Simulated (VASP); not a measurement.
A run of VASP 6.6.1:

File INCAR:

```
ALGO = Normal ; EDIFF = 1E-6
EDIFFG = -0.02 ; ENCUT = 520
GGA = PE ; IBRION = 2
ISIF = 2 ; ISMEAR = -1
LASPH = T ; LCHARG = F
LREAL = Auto ; LWAVE = F
NELM = 80 ; NSW = 80
PREC = Accurate ; SIGMA = 0.02
```

KPOINTS

```
k-points
0
Gamma
  3 3 3
```

File POSCAR:

```
SiO2
1.0
    7.0817519600      0.0000000000      0.0000000000
    0.0000000000      7.0817519600      0.0000000000
    0.0000000000      0.0000000000      7.0817519600
Si O
8 16
Direct
    0.9779763900      0.5220236100      0.4779763900
    0.5220236100      0.4779763900      0.9779763900
    0.4779763900      0.9779763900      0.5220236100
    0.0220236100      0.0220236100      0.0220236100
    0.7167572800      0.7832427200      0.2167572800
    0.7832427200      0.2167572800      0.7167572800
    0.2167572800      0.7167572800      0.7832427200
    0.2832427200      0.2832427200      0.2832427200
    0.8608409200      0.3364575500      0.5393592500
    0.3608409200      0.1635424500      0.4606407500
    0.1391590800      0.8364575500      0.9606407500
    0.1635424500      0.4606407500      0.3608409200
    0.9606407500      0.1391590800      0.8364575500
    0.4606407500      0.3608409200      0.1635424500
    0.3364575500      0.5393592500      0.8608409200
    0.5393592500      0.8608409200      0.3364575500
    0.1524427700      0.1524427700      0.1524427700
    0.3475572300      0.8475572300      0.6524427700
    0.6524427700      0.3475572300      0.8475572300
    0.8475572300      0.6524427700      0.3475572300
    0.6391590800      0.6635424500      0.0393592500
    0.0393592500      0.6391590800      0.6635424500
    0.6635424500      0.0393592500      0.6391590800
    0.8364575500      0.9606407500      0.1391590800
```

Potentials or basis: VASP PAW PBE potentials, release 64 (Si, O).

Command:

```sh
$ cat potpaw_PBE.64/Si/POTCAR potpaw_PBE.64/O/POTCAR > POTCAR
$ mpirun -np 1 vasp_std > vasp.out
```

Hardware: 1 thread of Oxide Virtual Turin-like Processor, with other jobs on the host.

Q: How long does it take, and how much memory?

A: Wall time 35 min on 1 thread of Oxide Virtual Turin-like Processor, on a shared host, peak memory 0.42 GiB. Counts: scf iterations 103, k points 4, ion steps 13.
